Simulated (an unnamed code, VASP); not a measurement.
One calculation of CsPbI2Br, two programs

```xyz
5
Lattice="6.3753 0.0000 0.0000 0.0000 6.3753 0.0000 0.0000 0.0000 5.9622" Properties=species:S:1:pos:R:3 pbc="T T T"
Pb   -0.0644   -0.0243   -0.0298
Cs    3.1284    3.1930    2.9580
I     3.1847    0.0129   -0.0387
I     0.0280    3.2023   -0.0049
Br    0.0176   -0.0382    2.9858
```

Change from the starting cell: atoms moved at random, drawn with an rms of 0.05 Å.

Alike in both runs: task single point; functional PBE; k mesh 4 × 4 × 5; occupations fermi-dirac, width 0.05 eV; no spin polarisation.

|  | VASP | unnamed code |
| --- | --- | --- |
| version | VASP 6.6.1 | unnamed code |
| potentials or method | VASP PAW PBE potentials, release 64 (Pb_d, Cs_sv, I, Br) | unnamed-code PAW |
| plane-wave cutoff (eV) | 520 | 420 |
| valence electrons in the cell | 44 | 64 |

|  | VASP | unnamed code | unnamed code less VASP |
| --- | --- | --- | --- |
| gap on the k mesh at the Fermi level (eV) | 1.68 | 1.68 | 0.000 |
| least direct gap on the mesh (eV) | 1.68 | 1.68 | 0.000 |
| pressure (GPa) | 0.3 | 0.3 | +0.01 |
| traceless stress, the component that is largest in VASP (GPa) | -0.16 | -0.17 | -0.007 |
| rms of the force components (eV/Å) | 0.033 | 0.033 | -0.0005 |

Atom by atom the forces differ by 0.001 eV/Å (rms over components). The functional is the same, so the differences come from potentials, cutoffs and numerics. VASP's potentials hold 44 valence electrons a cell and the unnamed code's 64, so a difference there can come from the potentials and not from the codes.

Spin-orbit coupling is off throughout. Noted on the unnamed code's run: odd divisions of the mesh miss points on the zone boundary, where band edges often lie, so the gap on the mesh can be too wide.

Cost of the runs:

- unnamed code: 14 s of wall time on 2 threads of an Arm Neoverse V2, started by `dft run input.yaml --threads 2 --pin off --max-ram 5120MiB --backend cpu --events-out ev --progress --plain --runs-dir out`.

Each run was timed once on a host shared with other jobs, which can slow it. A time includes anything else that the run computed. The unnamed code was a development build.
